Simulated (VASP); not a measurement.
# Ni (Im-3m) in VASP: a series of runs

Ni is run at these levels: PBE; tasks: relaxation of cell and atoms.

All numbers are computed with VASP 6.6.1; they aren't measurements. Logs are shortened: lines on timing, memory, paths and dates and some standing lists are left out, and cuts for length are marked.

**1. The cell of the first run**

Symmetry: Im-3m, No. 229, cubic system. Conventional cell: a = 2.798 Å, b = 2.798 Å, c = 2.798 Å, α = 90.00°, β = 90.00°, γ = 90.00°. Within 3.2 Å of Ni (site symmetry m-3m) lie 14 Ni at 2.42 to 2.80 Å.

This isn't the form of Ni at room conditions, which is fcc.

**2. Relaxation of cell and atoms, PBE, collinear spin, ferromagnetic start, target pressure -0.94 GPa, at which the enthalpy is minimised**

INCAR reads:

```
SYSTEM = Ni
ALGO = Normal
EDIFF = 1E-7
EDIFFG = -0.005
ENCUT = 600
GGA = PE
IBRION = 2
ISIF = 3
ISMEAR = -1
ISPIN = 2
LASPH = .True.
LCHARG = .False.
LMAXMIX = 4
LORBIT = 11
LREAL = .False.
LWAVE = .False.
MAGMOM = 1
NELM = 150
NSW = 60
PREC = Accurate
PSTRESS = -9.399999999999999
SIGMA = 0.05
```

KPOINTS reads:

```
k-points
0
Gamma
  19 19 19
  0 0 0
```

POSCAR reads:

```
Ni
1.0
   -1.3990699120      1.3990699120      1.3990699120
    1.3990699120     -1.3990699120      1.3990699120
    1.3990699120      1.3990699120     -1.3990699120
Ni
1
Direct
    0.0000000000      0.0000000000      0.0000000000
```

Potentials or basis: VASP PAW PBE potentials, release 64 (Ni).

Command:

```sh
$ cat potpaw_PBE.64/Ni/POTCAR > POTCAR
$ mpirun -np 1 vasp_std > vasp.out
```

OUTCAR:

```text
SYSTEM = Ni
   EDIFF = 1E-7
   EDIFFG = -0.005
   ENCUT = 600
   GGA = PE
   IBRION = 2
   ISIF = 3
   ISMEAR = -1
   ISPIN = 2
   LASPH = .True.
   LORBIT = 11
   LREAL = .False.
   NELM = 150
   NSW = 60
   PREC = Accurate
   PSTRESS = -9.399999999999999

 ion  position               nearest neighbor table
   1  0.000  0.000  0.000-

  LATTYP: Found a body centered cubic cell.
 ALAT       =     2.7981398240

  Lattice vectors:

 A1 = (  -1.3990699120,   1.3990699120,   1.3990699120)
 A2 = (   1.3990699120,  -1.3990699120,   1.3990699120)
 A3 = (   1.3990699120,   1.3990699120,  -1.3990699120)

Analysis of symmetry for initial positions (statically):
=====================================================================
 Subroutine PRICEL returns:
 Original cell was already a primitive cell.

 Routine SETGRP: Setting up the symmetry group for a
 body centered cubic supercell.

 Subroutine GETGRP returns: Found 48 space group operations
 (whereof 48 operations were pure point group operations)
 out of a pool of 48 trial point group operations.

The static configuration has the point symmetry O_h .

Analysis of symmetry for dynamics (positions and initial velocities):
=====================================================================
 Subroutine PRICEL returns:
 Original cell was already a primitive cell.

 Routine SETGRP: Setting up the symmetry group for a
 body centered cubic supercell.

 Subroutine GETGRP returns: Found 48 space group operations
 (whereof 48 operations were pure point group operations)
 out of a pool of 48 trial point group operations.

The dynamic configuration has the point symmetry O_h .

Analysis of structural, dynamic, and magnetic symmetry:
=====================================================================
 Subroutine PRICEL returns:
 Original cell was already a primitive cell.

 Routine SETGRP: Setting up the symmetry group for a
 body centered cubic supercell.

 Subroutine GETGRP returns: Found 48 space group operations
 (whereof 48 operations were pure point group operations)
 out of a pool of 48 trial point group operations.

The overall configuration has the point symmetry O_h .

 Subroutine INISYM returns: Found 48 space group operations
 (whereof 48 operations are pure point group operations),
 and found     1 'primitive' translations

----------------------------------------------------------------------------------------

                                     Primitive cell

  volume of cell :      10.9541

  direct lattice vectors                    reciprocal lattice vectors
    -1.399069912  1.399069912  1.399069912     0.000000000  0.357380282  0.357380282
     1.399069912 -1.399069912  1.399069912     0.357380282  0.000000000  0.357380282
     1.399069912  1.399069912 -1.399069912     0.357380282  0.357380282  0.000000000

  length of vectors
     2.423260171  2.423260171  2.423260171     0.505412042  0.505412042  0.505412042

  position of ions in fractional coordinates (direct lattice)
     0.000000000  0.000000000  0.000000000

  ion indices of the primitive-cell ions
   primitive index   ion index
                 1           1

----------------------------------------------------------------------------------------

 KPOINTS: k-points

Automatic generation of k-mesh.
 Grid dimensions read from file:
 generate k-points for:   19   19   19

 Generating k-lattice:

  Cartesian coordinates                     Fractional coordinates (reciprocal lattice)
     0.000000000  0.018809489  0.018809489     0.052631579  0.000000000  0.000000000
     0.018809489  0.000000000  0.018809489     0.000000000  0.052631579  0.000000000
     0.018809489  0.018809489  0.000000000     0.000000000  0.000000000  0.052631579

  Length of vectors
     0.026600634  0.026600634  0.026600634

  Shift w.r.t. Gamma in fractional coordinates (k-lattice)
     0.000000000  0.000000000  0.000000000

 Subroutine IBZKPT returns following result:
 ===========================================

 Found    220 irreducible k-points:

 Following reciprocal coordinates:
            Coordinates               Weight
  0.000000  0.000000  0.000000      1.000000
  0.052632  0.000000  0.000000     12.000000
  0.105263  0.000000  0.000000     12.000000
  0.157895  0.000000  0.000000     12.000000
  0.210526  0.000000  0.000000     12.000000
  0.263158  0.000000  0.000000     12.000000
[... 16 lines left out ...]
  0.263158  0.105263  0.000000     48.000000
  0.315789  0.105263  0.000000     48.000000
 [... further k-points ...]
   k-points           NKPTS =    220   k-points in BZ     NKDIM =    220   number of bands    NBANDS=     10
   number of dos      NEDOS =    301   number of ions     NIONS =      1
   total plane-waves  NPLWV =   8000
   dimension x,y,z NGX =    20 NGY =   20 NGZ =   20
   dimension x,y,z NGXF=    40 NGYF=   40 NGZF=   40
   ions per type =               1
   NGX,Y,Z   is equivalent  to a cutoff of  13.72, 13.72, 13.72 a.u.
   NGXF,Y,Z  is equivalent  to a cutoff of  27.44, 27.44, 27.44 a.u.
 SYSTEM =  Ni
   PREC   = accura    normal or accurate (medium, high low for compatibility)
   ISTART =      0    job   : 0-new  1-cont  2-samecut
   ICHARG =      2    charge: 1-file 2-atom 10-const
   ISPIN  =      2    spin polarized calculation?
   LNONCOLLINEAR =      F non collinear calculations
   LSORBIT =      F    spin-orbit coupling
   LASPH  =      T    aspherical Exc in radial PAW
   ENCUT  =  600.0 eV  44.10 Ry    6.64 a.u.   4.84  4.84  4.84*2*pi/ulx,y,z
   NELM   =    150;   NELMIN=  2; NELMDL= -5     # of ELM steps
   EDIFF  = 0.1E-06   stopping-criterion for ELM
   LREAL  =      F    real-space projection
   EDIFFG = -.5E-02   stopping-criterion for IOM
   NSW    =     60    number of steps for IOM
   IBRION =      2    ionic relax: 0-MD 1-quasi-New 2-CG
   NFREE  =      1    steps in history (QN), initial steepest desc. (CG)
   ISIF   =      3    stress and relaxation
   ISYM   =      2    0-nonsym 1-usesym 2-fastsym
   POTIM  = 0.5000    time-step for ionic-motion
   TEBEG  =    0.0;   TEEND  =   0.0 temperature during run
   PSTRESS=   -9.4 pullay stress
   NELECT =      10.0000    total number of electrons
   NUPDOWN=      -1.0000    fix difference up-down
   EMIN   =  10.00;   EMAX   =-10.00  energy-range for DOS
   EFERMI =   0.00;   METHOD = LEGACY
   ISMEAR =    -1;   SIGMA  =   0.05  broadening in eV -4-tet -1-fermi 0-gaus
   EFERMI_NEDOS =   21; number of points for ismear=-14 and -15
   IALGO  =     38    algorithm
   IMIX   =      4    mixing-type and parameters
     AMIX     =   0.40;   BMIX     =  1.00
     AMIX_MAG =   1.60;   BMIX_MAG =  1.00
  volume/ion in A,a.u.               =      10.95        73.92
  Fermi-wavevector in a.u.,A,eV,Ry     =   1.588115  3.001103 34.315401  2.522111
  Thomas-Fermi vector in A             =   2.687169
   LORBIT       =     11    0 simple, 1 ext, 2 COOP (PROOUT), +10 PAW based schemes
   GGA     = PE    functional components
   LHFCALC =     F    Hartree Fock is set to
   AEXX    =    0.0000 exact exchange contribution
   IVDW    =     0    specifies the selected vdW correction
   LEPSILON=     F    determine dielectric tensor
   LRPA    =     F    only Hartree local field effects (RPA)
 conjugate gradient relaxation of ions
 spin polarized calculation
  energy-cutoff  :      600.00
  volume of cell :       10.95
 maximum number of plane-waves:       378
   NGX =  9   NGY =  9   NGZ =  9

--------------------------------------- Ionic step        1  -------------------------------------------

 number of electron      10.0000000 magnetization       1.0000000

 number of electron       9.9999993 magnetization       0.5329340

 Free energy of the ion-electron system (eV)
  ---------------------------------------------------
  ext. energy  EPLUGINS =         0.00000000
  ---------------------------------------------------
  free energy    TOTEN  =        -5.38281717 eV

  energy without entropy =       -5.37015059  energy(sigma->0) =       -5.37648388

------------------------ aborting loop because EDIFF is reached ----------------------------------------

  FORCE on cell =-STRESS in cart. coord.  units (eV):
  Direction    XX          YY          ZZ          XY          YZ          ZX
  --------------------------------------------------------------------------------------
  -------------------------------------------------------------------------------------
  Total        0.0202402      0.0202402      0.0202402      0.0000000      0.0000000     -0.0000000
  in kB        2.9603729      2.9603729      2.9603729      0.0000000      0.0000000     -0.0000000
  external PRESSURE =      12.3603729 kB  Pullay stress =      -9.4000000 kB
[... 59 lines left out ...]
  enthalpy is  TOTEN    =        -5.4471540262 eV   P V=       -0.0650573613

--------------------------------------- Ionic step        3  -------------------------------------------

 number of electron       9.9999992 magnetization       0.5363608

 Free energy of the ion-electron system (eV)
  ---------------------------------------------------
  ext. energy  EPLUGINS =         0.00000000
  ---------------------------------------------------
  free energy    TOTEN  =        -5.38267031 eV

  energy without entropy =       -5.36990397  energy(sigma->0) =       -5.37628714

 E-fermi :   9.0577     XC(G=0): -13.1712

 val. band max:        9.0561424684   @ k =  -0.3158   0.3684   0.1579
 cond. band min:       9.0637431609   @ k =  -0.3158  -0.4737   0.0526
 fundamental gap:      0.0076006925
 Fermi energy:         9.0576955423

 spin component 1

 k-point     1 :       0.0000    0.0000    0.0000
  band No.  band energies     occupation
      1       0.2695      1.00000
      2       6.8195      1.00000
      3       6.8195      1.00000
      4       6.8195      1.00000
      5       8.2097      1.00000
      6       8.2097      1.00000
      7      35.3832      0.00000
      8      35.3832      0.00000
      9      35.3832      0.00000
     10      40.1916      0.00000
[... 287 lines left out ...]
 k-point    24 :       0.3158    0.1053    0.0000
  band No.  band energies     occupation
      1       4.4351      1.00000
      2       6.0841      1.00000
      3       6.9844      1.00000
      4       8.0333      1.00000
      5       8.3955      1.00000
      6       9.2154      0.04093
      7      19.2000      0.00000
      8      26.0849      0.00000
      9      29.3289      0.00000
     10      34.4984      0.00000

 [... further k-points ...]

 spin component 2

 k-point     1 :       0.0000    0.0000    0.0000
  band No.  band energies     occupation
      1       0.2524      1.00000
      2       7.4745      1.00000
      3       7.4745      1.00000
      4       7.4745      1.00000
      5       8.6761      0.99952
      6       8.6761      0.99952
      7      35.2800      0.00000
      8      35.2800      0.00000
      9      35.2800      0.00000
     10      40.1146      0.00000
[... 327 lines left out ...]
  FREE ENERGIE OF THE ION-ELECTRON SYSTEM (eV)
  ---------------------------------------------------
  free  energy   TOTEN  =        -5.3826703056 eV

  energy  without entropy=       -5.3699039697  energy(sigma->0) =       -5.37628714

  enthalpy is  TOTEN    =        -5.4473580352 eV   P V=       -0.0646877296

 reached required accuracy - stopping structural energy minimisation

 total charge

# of ion       s       p       d       tot
------------------------------------------
    1        0.486   0.476   8.330   9.292

 magnetization (x)

# of ion       s       p       d       tot
------------------------------------------
    1       -0.004  -0.017   0.567   0.545
```

Run time: 3.6 min. Hardware: 1 thread of Intel Xeon 8259CL, shared host; peak memory 0.18 GiB.

What came out:

- Free energy: -5.3827 eV
- Relaxed volume: 11.03 Å³/atom
- Relaxed cell: a = 2.429 Å, b = 2.429 Å, c = 2.429 Å, α = 109.47°, β = 109.47°, γ = 109.47°
- Space group after relaxing (to 0.1 Å): Im-3m (No. 229)
- Energy change on relaxing (the run minimises the enthalpy): +0.1 meV/atom
- Ionic steps: 3
- Pressure after relaxing: -0.9 GPa
- Net moment: 0.54 μB per cell
- Site moments: Ni +0.55 μB
- Valence electrons inside the program's atomic spheres: Ni 9.29

Step by step:
| step | energy change (eV) | largest force (eV/Å) | pressure (GPa) | volume (Å³) |
| --- | --- | --- | --- | --- |
| 1 | 0.0000 | 0.0000 | 0.30 | 10.95 |
| 2 | 0.0007 | 0.0000 | -1.97 | 11.09 |
| 3 | 0.0001 | 0.0000 | -0.92 | 11.03 |

Final structure:
```
Ni
1.0
    -1.40211    1.40211    1.40211
     1.40211   -1.40211    1.40211
     1.40211    1.40211   -1.40211
Ni
1
Direct
  0.00000 0.00000 0.00000
```

Caveat: the cell is relaxed towards a set pressure, so the run minimises the enthalpy, not the energy.

**3. Relaxation of cell and atoms, PBE, collinear spin, ferromagnetic start, target pressure -0.94 GPa, at which the enthalpy is minimised**

This run uses another cell than the first one, of 11.04 Å³/atom.

INCAR reads:

```
PREC     = Accurate       # precision mode
ENCUT    = 600            # plane-wave cutoff, eV
EDIFF    = 1E-6           # SCF threshold, eV
ISMEAR   = -1             # smearing method
SIGMA    = 0.05           # smearing width, eV
LREAL    = False          # projectors in reciprocal space
LASPH    = True           # aspherical terms in the spheres
NELM     = 150            # most SCF steps
ALGO     = Normal         # electronic algorithm
ISIF     = 3              # what is computed and relaxed
LWAVE    = False          # write WAVECAR
LCHARG   = False          # write CHGCAR
ISPIN    = 2              # spin polarisation
MAGMOM   = 1              # initial moments
LORBIT   = 11             # projections on sites
LMAXMIX  = 4              # l up to which the mixer works
GGA      = PE             # functional
IBRION   = 2              # ionic algorithm
NSW      = 32             # ionic steps
EDIFFG   = -0.005         # ionic threshold
PSTRESS  = -9.399999999999999
```

KPOINTS reads:

```
regular mesh
0
Gamma
  19 19 19
```

POSCAR reads:

```
Ni
1.0
   -1.4025593469      1.4025593469      1.4025593469
    1.4025593469     -1.4025593469      1.4025593469
    1.4025593469      1.4025593469     -1.4025593469
Ni
1
Direct
    0.0000000000      0.0000000000      0.0000000000
```

Potentials or basis: VASP PAW PBE potentials, release 64 (Ni).

Command:

```sh
$ cat potpaw_PBE.64/Ni/POTCAR > POTCAR
$ mpirun -np 1 vasp_std > vasp.out
```

Run time: 86 s. Hardware: 1 thread of Intel Xeon 8259CL, shared host; peak memory 0.17 GiB.

The run converged. Its results:

```yaml
Free_energy: -5.3826 eV
Pressure_after_relaxing: -1.0 GPa
Net_moment: 0.54 μB per cell
Site_moments: Ni +0.55 μB
Valence_electrons_inside_the_program's_atomic_spheres: Ni 9.29
```

Final structure:
```
Ni
1.0
    -1.40256    1.40256    1.40256
     1.40256   -1.40256    1.40256
     1.40256    1.40256   -1.40256
Ni
1
Cartesian
  0.0000 0.0000 0.0000
```

Levels at points of the mesh, in eV from the Fermi level:
Spin up:
```
           k point  band 3  band 4  band 5  band 6  band 7  band 8
(0.00, 0.00, 0.00)   -2.24   -2.24   -0.85   -0.85   26.32   26.32
```
Spin down:
| k point | band 3 | band 4 | band 5 | band 6 | band 7 | band 8 |
| --- | --- | --- | --- | --- | --- | --- |
| (0.00, 0.00, 0.00) | -1.58 | -1.58 | -0.38 | -0.38 | 26.21 | 26.21 |

Caveat: the cell is relaxed towards a set pressure, so the run minimises the enthalpy, not the energy.
